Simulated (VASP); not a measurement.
# Nb in VASP: a series of runs

Nb is run at these levels: PBE; tasks: single point.

Program: VASP 6.6.1. These are calculated values, not measurements. Logs are shortened: lines on timing, memory, paths and dates and some standing lists are left out, and cuts for length are marked.

## Step 1: The cell of the first run

The cell holds a slab with vacuum, 3 atoms: a = 2.868 Å, b = 2.868 Å, c = 20.683 Å, α = 90.00°, β = 90.00°, γ = 109.47°.

## Step 2: Single point, PBE

File INCAR:

```
PREC = Accurate
ENCUT = 520
EDIFF = 1E-6
ISMEAR = -1
SIGMA = 0.08
LREAL = False
LASPH = True
NELM = 60
ALGO = Normal
ISIF = 2
LWAVE = False
LCHARG = False
LDIPOL = True
IDIPOL = 3
DIPOL = 0.5 0.5 0.500
GGA = PE
NBANDS = 26
```

File KPOINTS:

```
regular mesh
0
Gamma
  13 13 1
```

File POSCAR:

```
Nb
1.0
    2.8679417328      0.0000000000      0.0000000000
   -0.9559805776      2.7039213964      0.0000000000
    0.0000000000      0.0000000000     20.6833000000
Nb
3
Direct
    0.0000000000      0.0000000000      0.3900268676
    0.5000000000      0.5000000000      0.5000000111
    0.0000000000      0.0000000000      0.6099731213
```

Potentials or basis: VASP PAW PBE potentials, release 64 (Nb_sv).

Command:

```sh
$ cat potpaw_PBE.64/Nb_sv/POTCAR > POTCAR
$ mpirun -np 1 vasp_std > vasp.out
```

OUTCAR:

```text
PREC = Accurate
   ENCUT = 520
   EDIFF = 1E-6
   ISMEAR = -1
   LREAL = False
   LASPH = True
   NELM = 60
   ISIF = 2
   GGA = PE

 ion  position               nearest neighbor table
   1  0.000  0.000  0.390-   2 2.81   2 2.81
   2  0.500  0.500  0.500-   3 2.81   3 2.81   1 2.81   1 2.81
   3  0.000  0.000  0.610-   2 2.81   2 2.81

  LATTYP: Found a base centered orthorhombic cell.
 ALAT       =     3.3116138629
 B/A-ratio  =     1.4142135624
 C/A-ratio  =     6.2456858971

  Lattice vectors:

 A1 = (   2.8679417328,   0.0000000000,   0.0000000000)
 A2 = (  -0.9559805776,   2.7039213964,   0.0000000000)
 A3 = (   0.0000000000,   0.0000000000,  20.6833000000)

Analysis of symmetry for initial positions (statically):
=====================================================================
 Subroutine PRICEL returns:
 Original cell was already a primitive cell.

 Routine SETGRP: Setting up the symmetry group for a
 base centered orthorhombic supercell.

 Subroutine GETGRP returns: Found  8 space group operations
 (whereof  8 operations were pure point group operations)
 out of a pool of  8 trial point group operations.

The static configuration has the point symmetry D_2h.

Analysis of symmetry for dynamics (positions and initial velocities):
=====================================================================
 Subroutine PRICEL returns:
 Original cell was already a primitive cell.

 Routine SETGRP: Setting up the symmetry group for a
 base centered orthorhombic supercell.

 Subroutine GETGRP returns: Found  8 space group operations
 (whereof  8 operations were pure point group operations)
 out of a pool of  8 trial point group operations.

The dynamic configuration has the point symmetry D_2h.

 Subroutine INISYM returns: Found  8 space group operations
 (whereof  8 operations are pure point group operations),
 and found     1 'primitive' translations

----------------------------------------------------------------------------------------

                                     Primitive cell

  volume of cell :     160.3926

  direct lattice vectors                    reciprocal lattice vectors
     2.867941733  0.000000000  0.000000000     0.348682119  0.123277745  0.000000000
    -0.955980578  2.703921396  0.000000000     0.000000000  0.369833236  0.000000000
     0.000000000  0.000000000 20.683300000     0.000000000  0.000000000  0.048348184

  length of vectors
     2.867941733  2.867941733 20.683300000     0.369833236  0.369833236  0.048348184

  position of ions in fractional coordinates (direct lattice)
     0.000000000  0.000000000  0.390026868
     0.500000000  0.500000000  0.500000011
     0.000000000  0.000000000  0.609973121

  ion indices of the primitive-cell ions
   primitive index   ion index
                 1           1
                 2           2
                 3           3

----------------------------------------------------------------------------------------

 KPOINTS: regular mesh

Automatic generation of k-mesh.
 Grid dimensions read from file:
 generate k-points for:   13   13    1

 Generating k-lattice:

  Cartesian coordinates                     Fractional coordinates (reciprocal lattice)
     0.026821701  0.009482903  0.000000000     0.076923077  0.000000000  0.000000000
     0.000000000  0.028448710  0.000000000     0.000000000  0.076923077  0.000000000
     0.000000000  0.000000000  0.048348184     0.000000000  0.000000000  1.000000000

  Length of vectors
     0.028448710  0.028448710  0.048348184

  Shift w.r.t. Gamma in fractional coordinates (k-lattice)
     0.000000000  0.000000000  0.000000000

 Subroutine IBZKPT returns following result:
 ===========================================

 Found     49 irreducible k-points:

 Following reciprocal coordinates:
            Coordinates               Weight
  0.000000  0.000000  0.000000      1.000000
  0.076923  0.000000  0.000000      4.000000
  0.153846  0.000000  0.000000      4.000000
  0.230769 -0.000000  0.000000      4.000000
  0.307692  0.000000  0.000000      4.000000
  0.384615  0.000000  0.000000      4.000000
[... 16 lines left out ...]
  0.384615  0.153846  0.000000      4.000000
  0.461538  0.153846  0.000000      4.000000
 [... further k-points ...]
   k-points           NKPTS =     49   k-points in BZ     NKDIM =     49   number of bands    NBANDS=     26
   number of dos      NEDOS =    301   number of ions     NIONS =      3
   total plane-waves  NPLWV =  92160
   dimension x,y,z NGX =    24 NGY =   24 NGZ =  160
   dimension x,y,z NGXF=    48 NGYF=   48 NGZF=  320
   ions per type =               3
   NGX,Y,Z   is equivalent  to a cutoff of  13.91, 13.91, 12.86 a.u.
   NGXF,Y,Z  is equivalent  to a cutoff of  27.82, 27.82, 25.72 a.u.
 SYSTEM =  unknown system
   PREC   = accura    normal or accurate (medium, high low for compatibility)
   ISTART =      0    job   : 0-new  1-cont  2-samecut
   ICHARG =      2    charge: 1-file 2-atom 10-const
   ISPIN  =      1    spin polarized calculation?
   LNONCOLLINEAR =      F non collinear calculations
   LSORBIT =      F    spin-orbit coupling
   LASPH  =      T    aspherical Exc in radial PAW
   ENCUT  =  520.0 eV  38.22 Ry    6.18 a.u.   5.33  5.33 38.46*2*pi/ulx,y,z
   NELM   =     60;   NELMIN=  2; NELMDL= -5     # of ELM steps
   EDIFF  = 0.1E-05   stopping-criterion for ELM
   LREAL  =      F    real-space projection
   EDIFFG = 0.1E-04   stopping-criterion for IOM
   NSW    =      0    number of steps for IOM
   IBRION =     -1    ionic relax: 0-MD 1-quasi-New 2-CG
   NFREE  =      0    steps in history (QN), initial steepest desc. (CG)
   ISIF   =      2    stress and relaxation
   ISYM   =      2    0-nonsym 1-usesym 2-fastsym
   POTIM  = 0.5000    time-step for ionic-motion
   TEBEG  =    0.0;   TEEND  =   0.0 temperature during run
   PSTRESS=    0.0 pullay stress
   NELECT =      39.0000    total number of electrons
   NUPDOWN=      -1.0000    fix difference up-down
   EMIN   =  10.00;   EMAX   =-10.00  energy-range for DOS
   EFERMI =   0.00;   METHOD = LEGACY
   ISMEAR =    -1;   SIGMA  =   0.08  broadening in eV -4-tet -1-fermi 0-gaus
   EFERMI_NEDOS =   21; number of points for ismear=-14 and -15
   IALGO  =     38    algorithm
   IMIX   =      4    mixing-type and parameters
     AMIX     =   0.40;   BMIX     =  1.00
     AMIX_MAG =   1.60;   BMIX_MAG =  1.00
  volume/ion in A,a.u.               =      53.46       360.79
  Fermi-wavevector in a.u.,A,eV,Ry     =   1.021806  1.930933 14.205663  1.044087
  Thomas-Fermi vector in A             =   2.155450
   LORBIT       =      0    0 simple, 1 ext, 2 COOP (PROOUT), +10 PAW based schemes
   GGA     = PE    functional components
   LHFCALC =     F    Hartree Fock is set to
   AEXX    =    0.0000 exact exchange contribution
   IVDW    =     0    specifies the selected vdW correction
   LEPSILON=     F    determine dielectric tensor
   LRPA    =     F    only Hartree local field effects (RPA)
 non-spin polarized calculation
  energy-cutoff  :      520.00
  volume of cell :      160.39
 maximum number of plane-waves:      4353
 NGX is ok and might be reduce to    24

 dipolmoment           0.000000      0.000000     -0.000000 electrons x Angstroem

 number of electron      39.0000000 magnetization

 dipolmoment           0.000000      0.000000      0.000000 electrons x Angstroem

 Free energy of the ion-electron system (eV)
  ---------------------------------------------------
  ext. energy  EPLUGINS =         0.00000000
  ---------------------------------------------------
  free energy    TOTEN  =       -28.64946980 eV

  energy without entropy =      -28.55922845  energy(sigma->0) =      -28.60434912

 E-fermi :   0.9678     XC(G=0):  -5.2340

 val. band max:        0.9675354825   @ k =  -0.3077   0.3077   0.0000
 cond. band min:       0.9729393660   @ k =  -0.3846   0.2308   0.0000
 fundamental gap:      0.0054038835
 Fermi energy:         0.9678285442

 k-point     1 :       0.0000    0.0000    0.0000
  band No.  band energies     occupation
      1     -53.7204      2.00000
      2     -53.6840      2.00000
      3     -53.4018      2.00000
      4     -30.2437      2.00000
      5     -29.8403      2.00000
      6     -29.3871      2.00000
[... 18 lines left out ...]
     25       3.5274      0.00000
     26       3.7053      0.00000

 k-point     2 :       0.0769    0.0000    0.0000
  band No.  band energies     occupation
      1     -53.7120      2.00000
      2     -53.6773      2.00000
      3     -53.3969      2.00000
      4     -30.2268      2.00000
      5     -29.8460      2.00000
      6     -29.4087      2.00000
[... 18 lines left out ...]
     25       3.4872      0.00000
     26       3.6512      0.00000

 k-point     3 :       0.1538    0.0000    0.0000
  band No.  band energies     occupation
      1     -53.6883      2.00000
      2     -53.6587      2.00000
      3     -53.3834      2.00000
      4     -30.1804      2.00000
      5     -29.8685      2.00000
      6     -29.4951      2.00000
[... 18 lines left out ...]
     25       3.5022      0.00000
     26       3.5351      0.00000

 k-point     4 :       0.2308   -0.0000    0.0000
  band No.  band energies     occupation
      1     -53.6543      2.00000
      2     -53.6323      2.00000
      3     -53.3648      2.00000
      4     -30.1226      2.00000
      5     -29.9232      2.00000
      6     -29.6759      2.00000
[... 18 lines left out ...]
     25       3.5977      0.00000
     26       3.7453      0.00000
[... 496 lines left out ...]
      1     -53.5795      2.00000
      2     -53.5768      2.00000
      3     -53.3289      2.00000
      4     -30.0952      2.00000
      5     -30.0491      2.00000
      6     -29.8789      2.00000
[... 18 lines left out ...]
     25       3.9412      0.00000
     26       4.4926      0.00000

 k-point    23 :       0.3846    0.1538    0.0000
  band No.  band energies     occupation
      1     -53.5572      2.00000
      2     -53.5569      2.00000
      3     -53.3113      2.00000
      4     -30.1863      2.00000
      5     -30.1100      2.00000
      6     -30.0305      2.00000
[... 18 lines left out ...]
     25       4.0919      0.00000
     26       4.5463      0.00000

 k-point    24 :       0.4615    0.1538    0.0000
  band No.  band energies     occupation
      1     -53.5500      2.00000
      2     -53.5478      2.00000
      3     -53.3001      2.00000
      4     -30.2353      2.00000
      5     -30.1396      2.00000
      6     -30.1046      2.00000
[... 18 lines left out ...]
     25       4.0598      0.00000
     26       4.6958      0.00000

 [... further k-points ...]

------------------------ aborting loop because EDIFF is reached ----------------------------------------

 vacuum level on the upper side and lower side of the slab       (xc-potential included)        -0.158        -0.158

  FORCE on cell =-STRESS in cart. coord.  units (eV):
  Direction    XX          YY          ZZ          XY          YZ          ZX
  --------------------------------------------------------------------------------------
  -------------------------------------------------------------------------------------
  Total       -3.5574323     -3.2767955     -0.1107528      0.3968804      0.0000000      0.0000000
  in kB      -35.5355474    -32.7322381     -1.1063208      3.9644781      0.0000000      0.0000000
  external PRESSURE =     -23.1247021 kB  Pullay stress =       0.0000000 kB

 VOLUME and BASIS-vectors are now :
 -----------------------------------------------------------------------------
  energy-cutoff  :      520.00
  volume of cell :      160.39
      direct lattice vectors                 reciprocal lattice vectors
     2.867941733  0.000000000  0.000000000     0.348682119  0.123277745  0.000000000
    -0.955980578  2.703921396  0.000000000     0.000000000  0.369833236  0.000000000
     0.000000000  0.000000000 20.683300000     0.000000000  0.000000000  0.048348184

 POSITION                                       TOTAL-FORCE (eV/Angst)
 -----------------------------------------------------------------------------------
      0.00000      0.00000      8.06704        -0.000000      0.000000      0.015949
      0.95598      1.35196     10.34165         0.000000      0.000000      0.000000
      0.00000      0.00000     12.61626        -0.000000      0.000000     -0.015949
 -----------------------------------------------------------------------------------
    total drift:                               -0.000000      0.000000     -0.000011

  FREE ENERGIE OF THE ION-ELECTRON SYSTEM (eV)
  ---------------------------------------------------
  free  energy   TOTEN  =       -28.6494697997 eV

  energy  without entropy=      -28.5592284456  energy(sigma->0) =      -28.60434912

 vacuum level on the upper side and lower side of the slab         5.398         5.398
```

It took 3 min on 1 thread of Intel Xeon 6975P-C (Granite Rapids), shared host; peak memory 0.37 GiB.

What came out:

* Free energy: -28.6495 eV
* Largest force: 0.016 eV/Å
* Band gap on the k mesh: zero (an odd number of electrons rules out a gap without spin polarisation)

Forces on the atoms (eV/Å):
```
Nb   0.000  0.000  0.016
Nb   0.000  0.000  0.000
Nb   0.000  0.000 -0.016
```

(Part 1 of 2 ends here.)
